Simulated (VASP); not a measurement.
Here is a VASP 6.6.1 calculation.

INCAR

```
ALGO     = Normal         # electronic algorithm
EDIFF    = 1E-6           # SCF threshold, eV
ENCUT    = 500            # plane-wave cutoff, eV
GGA      = PE             # functional
GGA_COMPAT= False        
ISIF     = 2              # what is computed and relaxed
ISMEAR   = 0              # smearing method
LASPH    = True           # aspherical terms in the spheres
LCHARG   = False          # write CHGCAR
LMAXMIX  = 6              # l up to which the mixer works
LREAL    = False          # projectors in reciprocal space
LWAVE    = False          # write WAVECAR
NBANDS   = 38             # bands
NELM     = 200            # most SCF steps
PREC     = Accurate       # precision mode
SIGMA    = 0.2            # smearing width, eV
```

Contents of KPOINTS:

```
k-points
0
Gamma
  4 4 4
```

The input POSCAR:

```
SmTa3Cl2
1.0
   -2.5119469931      2.5119469931      5.6223562004
    2.5119469931     -2.5119469931      5.6223562004
    2.5119469931      2.5119469931     -5.6223562004
Sm Ta Cl
1 3 2
Direct
    0.0000000000      0.0000000000      0.0000000000
    0.5000000000      0.5000000000      0.0000000000
    0.8672144461      0.3672144461      0.5000000000
    0.6327855539      0.1327855539      0.5000000000
    0.7315319493      0.7315319493      0.0000000000
    0.2684680507      0.2684680507      0.0000000000
```

Potentials or basis: VASP PAW PBE potentials, release 64 (Sm_3, Ta_pv, Cl), 4f in core.

The run is started by

```sh
$ cat potpaw_PBE.64/Sm_3/POTCAR potpaw_PBE.64/Ta_pv/POTCAR potpaw_PBE.64/Cl/POTCAR > POTCAR
$ mpirun -np 1 vasp_std > vasp.out
```

Question: Estimate the pressure.

Answer: 0.4 GPa.

Question: Predict the largest force.

Answer: 0.047 eV/Å.

Stress tensor (GPa, compression positive):
```
0.20 0.00 0.00
0.00 0.20 0.00
0.00 0.00 0.82
```

Caveat: spin-orbit coupling is left out, which moves the levels of the heavy elements; the 4f electrons are frozen in the core, so they carry no moment and show no levels; the run has no spin polarisation. Spin polarisation is off, so any magnetic state and its effect on volume and gap are missing.

The PBE single point behind this (6 atoms in its input) took 2.8 min of wall time on one MPI rank of Intel Xeon 6975P-C (Granite Rapids). The host was shared with other jobs.
